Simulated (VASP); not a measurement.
Runs of VASP 6.6.1 on Cu. The structure is that of space group P6_3/mmc (No. 194), or close to it. The cells are those of the table. This isn't the form of Cu at room conditions, which is fcc.

```tsv
task	cell	gap on the mesh (eV)	pressure (GPa)
single point	a = 2.504, b = 2.504, c = 4.062 Å, angles 90.0, 90.0, 120.0°, 2 atoms	none	5.8
single point	a = 2.483, b = 2.483, c = 4.030 Å, angles 90.0, 90.0, 120.0°, 2 atoms	none	10.8
relaxation of cell and atoms	relaxed from a = 2.560, b = 2.560, c = 4.180 Å, angles 90.0, 90.0, 120.0°, 2 atoms	none	-0.1
relaxation of cell and atoms	relaxed to 10 GPa from a = 2.560, b = 2.560, c = 4.180 Å, angles 90.0, 90.0, 120.0°, 2 atoms	none	10.2
single point	a = 2.447, b = 2.447, c = 3.977 Å, angles 90.0, 90.0, 120.0°, 2 atoms	none	(a)
```

Alike in all rows: level PBEsol; potentials or basis VASP PAW PBE potentials, release 64 (Cu); no spin polarisation; k mesh 10 × 10 × 6; cutoff (eV) 600; smearing fermi-dirac 0.05 eV.

Fill in the values left out.

(a) 20.8.

Caveats: the PAW data sets were made with another functional, which shifts forces and pressure a little; the cell stands under pressure (at least some runs); the cell is relaxed towards a set pressure, so the run minimises the enthalpy, not the energy (at least some runs).

A gap of «none» marks levels without a gap at the run's occupations.

Wall time of the runs with 2 atoms in the input: PBEsol single point (3 runs), 16 to 18 s each; PBEsol cell relaxation (2 runs), 54 to 98 s each. They ran on one MPI rank of Intel Xeon (Emerald Rapids) or Intel Xeon 8481C. Launch command: `mpirun -np 1 vasp_std > vasp.out`. Each time covers all that its run computed. The hosts were shared, so the times are rough.
